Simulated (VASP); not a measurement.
# Cs (I4/mmm) in VASP: settings compared, part 2 of 3

VASP 6.6.1.

### Step 3. Single point, r2SCAN

Input file POSCAR:

```
Cs
1.0
   -2.7500754600      2.7500754600      4.0972389800
    2.7500754600     -2.7500754600      4.0972389800
    2.7500754600      2.7500754600     -4.0972389800
Cs
1
Direct
    0.0000000000      0.0000000000      0.0000000000
```

Input file INCAR.step1:

```
SYSTEM = Cs
PREC = Accurate ; ENCUT = 520
ISMEAR = -1 ; SIGMA = 0.05
LREAL = .False. ; LASPH = .True.
NELM = 80 ; NBANDS = 10
GGA = PE ; ALGO = Normal
EDIFF = 1E-4 ; LWAVE = .True.
LCHARG = .False.
```

Input file INCAR.step2:

```
SYSTEM = Cs
PREC = Accurate ; ENCUT = 520
EDIFF = 1E-7 ; ISMEAR = -1
SIGMA = 0.05 ; LREAL = .False.
LASPH = .True. ; NELM = 80
ALGO = Normal ; ISIF = 2
LWAVE = .False. ; LCHARG = .False.
METAGGA = R2SCAN ; LMIXTAU = .True.
NBANDS = 10 ; ISTART = 1
```

Input file KPOINTS:

```
Automatic mesh
0
Gamma
  7 7 7
  0 0 0
```

Potentials or basis: VASP PAW PBE potentials, release 64 (Cs_sv).

The run is started by

```
$ cat potpaw_PBE.64/Cs_sv/POTCAR > POTCAR
$ cp INCAR.step1 INCAR
$ mpirun -np 1 vasp_std > vasp.out
$ cp INCAR.step2 INCAR
$ mpirun -np 1 vasp_std > vasp.out
```

OUTCAR:

```text
SYSTEM = Cs
   PREC = Accurate
   ENCUT = 520
   EDIFF = 1E-7
   ISMEAR = -1
   LREAL = .False.
   LASPH = .True.
   NELM = 80
   ISIF = 2
   METAGGA = R2SCAN
   ISTART = 1

 ion  position               nearest neighbor table
   1  0.000  0.000  0.000-

  LATTYP: Found a body centered tetragonal cell.
 ALAT       =     5.5001509200
 C/A-ratio  =     1.4898642018

  Lattice vectors:

 A1 = (  -2.7500754600,   2.7500754600,   4.0972389800)
 A2 = (   2.7500754600,  -2.7500754600,   4.0972389800)
 A3 = (   2.7500754600,   2.7500754600,  -4.0972389800)

Analysis of symmetry for initial positions (statically):
=====================================================================
 Subroutine PRICEL returns:
 Original cell was already a primitive cell.

 Routine SETGRP: Setting up the symmetry group for a
 body centered tetragonal supercell.

 Subroutine GETGRP returns: Found 16 space group operations
 (whereof 16 operations were pure point group operations)
 out of a pool of 16 trial point group operations.

The static configuration has the point symmetry D_4h.

Analysis of symmetry for dynamics (positions and initial velocities):
=====================================================================
 Subroutine PRICEL returns:
 Original cell was already a primitive cell.

 Routine SETGRP: Setting up the symmetry group for a
 body centered tetragonal supercell.

 Subroutine GETGRP returns: Found 16 space group operations
 (whereof 16 operations were pure point group operations)
 out of a pool of 16 trial point group operations.

The dynamic configuration has the point symmetry D_4h.

 Subroutine INISYM returns: Found 16 space group operations
 (whereof 16 operations are pure point group operations),
 and found     1 'primitive' translations

----------------------------------------------------------------------------------------

[... 113 lines left out ...]
  Thomas-Fermi vector in A             =   1.762213
   LORBIT       =      0    0 simple, 1 ext, 2 COOP (PROOUT), +10 PAW based schemes
   METAGGA = R2SCAN    functional components
   LHFCALC =     F    Hartree Fock is set to
   AEXX    =    0.0000 exact exchange contribution
   IVDW    =     0    specifies the selected vdW correction
   LEPSILON=     F    determine dielectric tensor
   LRPA    =     F    only Hartree local field effects (RPA)
 non-spin polarized calculation
  energy-cutoff  :      520.00
  volume of cell :      123.95
 maximum number of plane-waves:      3360
 NGX is ok and might be reduce to    42

 number of electron       9.0000001 magnetization

 Free energy of the ion-electron system (eV)
  ---------------------------------------------------
  ext. energy  EPLUGINS =         0.00000000
  ---------------------------------------------------
  free energy    TOTEN  =       -25.02726505 eV

  energy without entropy =      -25.02185463  energy(sigma->0) =      -25.02455984

 E-fermi :   0.4043     XC(G=0):  -5.4463

 val. band max:        0.2711989838   @ k =  -0.4286   0.2857   0.0000
 cond. band min:       0.4468931603   @ k =  -0.4286  -0.4286   0.4286
 fundamental gap:      0.1756941765
 Fermi energy:         0.4042646137

 k-point     1 :       0.0000    0.0000    0.0000
  band No.  band energies     occupation
      1     -24.4750      2.00000
      2     -10.8516      2.00000
      3     -10.8516      2.00000
      4     -10.8511      2.00000
      5      -1.3497      2.00000
      6       2.9692      0.00000
      7       3.1298      0.00000
      8       3.1298      0.00000
      9       3.9866      0.00000
     10       4.3212      0.00000
[... 287 lines left out ...]
 k-point    24 :      -0.4286    0.4286    0.1429
  band No.  band energies     occupation
      1     -24.4688      2.00000
      2     -10.9409      2.00000
      3     -10.8965      2.00000
      4     -10.8931      2.00000
      5       0.7879      0.00093
      6       1.5148      0.00000
      7       1.8040      0.00000
      8       3.3381      0.00000
      9       4.3426      0.00000
     10       4.8142      0.00000

 [... further k-points ...]

------------------------ aborting loop because EDIFF is reached ----------------------------------------

  FORCE on cell =-STRESS in cart. coord.  units (eV):
  Direction    XX          YY          ZZ          XY          YZ          ZX
  --------------------------------------------------------------------------------------
  -------------------------------------------------------------------------------------
  Total        0.0044075      0.0044075     -0.0352073      0.0000000     -0.0000000     -0.0000000
  in kB        0.0569718      0.0569718     -0.4550959      0.0000000     -0.0000000     -0.0000000
  external PRESSURE =      -0.1137174 kB  Pullay stress =       0.0000000 kB

 VOLUME and BASIS-vectors are now :
 -----------------------------------------------------------------------------
  energy-cutoff  :      520.00
  volume of cell :      123.95
      direct lattice vectors                 reciprocal lattice vectors
    -2.750075460  2.750075460  4.097238980     0.000000000  0.181813193  0.122033399
     2.750075460 -2.750075460  4.097238980     0.181813193  0.000000000  0.122033399
     2.750075460  2.750075460 -4.097238980     0.181813193  0.181813193  0.000000000

 POSITION                                       TOTAL-FORCE (eV/Angst)
 -----------------------------------------------------------------------------------
      0.00000      0.00000      0.00000         0.000000      0.000000     -0.000000
 -----------------------------------------------------------------------------------
    total drift:                               -0.000000      0.000000     -0.000000

  FREE ENERGIE OF THE ION-ELECTRON SYSTEM (eV)
  ---------------------------------------------------
  free  energy   TOTEN  =       -25.0272650495 eV

  energy  without entropy=      -25.0218546333  energy(sigma->0) =      -25.02455984
```

It took 4 min on 1 thread of Intel Xeon Platinum 8259CL at 2.50GHz (Skylake/Cascade Lake), shared host; peak memory 0.3 GiB.

Results:

```
Free energy            : -25.0273 eV
Pressure               : 0.0 GPa
Band gap on the k mesh : zero (an odd number of electrons rules out a gap without spin polarisation)
```

Levels at points of the mesh, in eV from the Fermi level:
```
           k point  band 1  band 2  band 3  band 4  band 5  band 6  band 7  band 8  band 9  band 10
(0.00, 0.00, 0.00)  -24.88  -11.26  -11.26  -11.26   -1.75    2.56    2.73    2.73    3.58     3.92
```

Caveat: the PAW data sets were made with another functional, which shifts forces and pressure a little; spin-orbit coupling is left out, which moves the levels of the heavy elements.

### Step 4. Relaxation of cell and atoms, LDA

Input file INCAR:

```
ALGO = Normal ; EDIFF = 1E-6
EDIFFG = -0.01 ; ENCUT = 600
IBRION = 2 ; ISIF = 3
ISMEAR = -1 ; LASPH = T
LCHARG = F ; LREAL = F
LWAVE = F ; NELM = 100
NSW = 60 ; PREC = Accurate
SIGMA = 0.05
```

Input file KPOINTS:

```
k-points
0
Gamma
  7 7 7
```

POSCAR is that of step 3.

Potentials or basis: VASP PAW LDA potentials, release 64 (Cs_sv).

The run is started by

```
$ cat potpaw_LDA.64/Cs_sv/POTCAR > POTCAR
$ mpirun -np 1 vasp_std > vasp.out
```

Run time: 3.6 min. Hardware: 1 thread of Intel Xeon Platinum 8259CL at 2.50GHz (Skylake/Cascade Lake), shared host; peak memory 0.28 GiB.

It converged, with:

| Property | Result |
| --- | --- |
| Free energy | -1.0055 eV |
| Relaxed volume | 96.28 Å³/atom |
| Relaxed cell | a = 5.156 Å, b = 5.156 Å, c = 5.156 Å, α = 120.43°, β = 120.43°, γ = 89.26° |
| Space group after relaxing (to 0.1 Å) | Fm-3m (No. 225) |
| Energy gained by relaxing | 44.8 meV/atom |
| Ionic steps | 10 |
| Pressure after relaxing | 0.0 GPa |
| Band gap on the k mesh | zero (an odd number of electrons rules out a gap without spin polarisation) |

The path:
```tsv
step	energy change (eV)	largest force (eV/Å)	pressure (GPa)	volume (Å³)
1	0.0000	0.0000	-0.42	123.95
2	-0.0141	0.0000	-0.37	118.26
3	-0.0399	0.0000	-0.17	103.75
4	-0.0105	0.0000	0.71	78.38
5	-0.0443	0.0000	-0.03	97.05
6	-0.0445	0.0000	0.01	95.70
7	-0.0444	0.0000	-0.01	96.22
8	-0.0445	0.0000	-0.01	96.23
9	-0.0446	0.0000	0.00	96.25
10	-0.0448	0.0000	-0.01	96.28
```

Final structure:
```xyz
1
Lattice="-2.5613 2.5613 3.6692 2.5613 -2.5613 3.6692 2.5613 2.5613 -3.6692" Properties=species:S:1:pos:R:3 pbc="T T T"
Cs    0.0000    0.0000    0.0000
```

Levels at points of the mesh, in eV from the Fermi level:
```
           k point  band 1  band 2  band 3  band 4  band 5  band 6  band 7  band 8
(0.00, 0.00, 0.00)  -23.74  -10.44  -10.44  -10.44   -1.88    2.44    2.49    2.49
```

Caveat: the volume moved by over 15 % at a fixed basis, so the end points are rough; spin-orbit coupling is left out, which moves the levels of the heavy elements.

(Part 2 of 3 ends here.)

The gap in the log of VASP goes by the Fermi energy; the results here count the filled bands.